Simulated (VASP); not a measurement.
A run of VASP 6.6.1 is set up as follows.

INCAR

```
SYSTEM = BePd
PREC = Accurate
ENCUT = 520
EDIFF = 1E-7
ISMEAR = 0
SIGMA = 0.15
LREAL = .FALSE.
LASPH = .TRUE.
NELM = 100
ALGO = Fast
ISIF = 2
LWAVE = .FALSE.
LCHARG = .TRUE.
GGA = PS
LELF = .TRUE.
LVHAR = .TRUE.
NBANDS = 13
```

File KPOINTS:

```
regular mesh
0
G
  16 16 16
  0 0 0
```

The input POSCAR:

```
BePd
1.0
    2.8130000000      0.0000000000      0.0000000000
    0.0000000000      2.8130000000      0.0000000000
    0.0000000000      0.0000000000      2.8130000000
Be Pd
1 1
Direct
    0.0000000000      0.0000000000      0.0000000000
    0.4289015286      0.5000000000      0.5000000000
```

Potentials or basis: VASP PAW PBE potentials, release 64 (Be, Pd).

Run with:

```bash
$ cat potpaw_PBE.64/Be/POTCAR potpaw_PBE.64/Pd/POTCAR > POTCAR
$ mpirun -np 1 vasp_std > vasp.out
```

Question: What does it give for the pressure?

Answer: -0.7 GPa.

Question: Estimate the largest force.

Answer: 0.839 eV/Å.

Forces on the atoms (eV/Å):
```
Be  -0.839  0.000  0.000
Pd   0.839  0.000  0.000
```

Caveat: the cell differs from its parent crystal (all Pd atoms moved -0.200 Å, as atom 2 along Cartesian [1 0 0]); the PAW data sets were made with another functional, which shifts forces and pressure a little.

The PBEsol single point behind this (2 atoms in its input) took 91 s of wall time on one MPI rank of Intel Xeon 8259CL. The host was shared, so the time is rough.
